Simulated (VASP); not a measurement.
## Ga4Sb3P: single point with r2SCAN

Crystal: Ga4Sb3P.

```xyz
8
Lattice="5.8396 0.0000 0.0000 0.0000 5.8396 0.0000 0.0000 0.0000 5.8396" Properties=species:S:1:pos:R:3 pbc="T T T"
P     0.0000    0.0000    0.0000
Ga    4.4598    4.4598    4.4598
Ga    1.3798    1.3798    4.4598
Ga    1.3798    4.4598    1.3798
Ga    4.4598    1.3798    1.3798
Sb    2.9198    2.9198    0.0000
Sb    2.9198    0.0000    2.9198
Sb    0.0000    2.9198    2.9198
```

| Item | Value |
| --- | --- |
| Program | VASP 6.6.1 |
| Task | single point |
| Functional | r2SCAN |
| Potentials or basis | VASP PAW PBE potentials, release 64 (P, Ga_d, Sb_d_GW) |
| Cutoff | 550 eV |
| k mesh | 4 × 4 × 4 |
| Occupations | fermi-dirac, width 0.02 eV |
| Spin | no spin polarisation |

* Pressure: 4.3 GPa
* Largest force: 0.062 eV/Å
* Band gap on the k mesh: 0.32 eV (least direct gap 0.78 eV)

Forces on the atoms (eV/Å):
```
P    0.000  0.000  0.000
Ga   0.036  0.036  0.036
Ga  -0.036 -0.036  0.036
Ga  -0.036  0.036 -0.036
Ga   0.036 -0.036 -0.036
Sb   0.000  0.000  0.000
Sb   0.000  0.000  0.000
Sb   0.000  0.000  0.000
```

Levels at points of the mesh, in eV from the valence-band top:
```csv
k point,band 49,band 50,band 51,band 52,band 53,band 54
"(0.00, 0.00, 0.00)",0.00,0.00,0.00,0.78,1.14,1.14
"(0.50, 0.00, 0.00)",-2.29,-1.59,-1.59,1.31,1.69,3.08
"(0.50, 0.50, 0.00)",-1.85,-1.27,-0.87,2.07,2.19,2.91
"(0.50, 0.50, 0.50)",-1.11,-0.80,-0.80,0.32,1.24,1.24
```

Run time: 6.6 min on 1 thread of AMD EPYC 9R45 96-Core Processor (Zen 5), with other jobs on the host, peak memory 0.41 GiB.

Caveat: the cell stands under pressure; semilocal functionals underestimate gaps, and a narrow one can read as zero; the PAW data sets were made with another functional, which shifts forces and pressure a little; spin-orbit coupling is left out, which moves the levels of the heavy elements. A k mesh can miss the band edges.
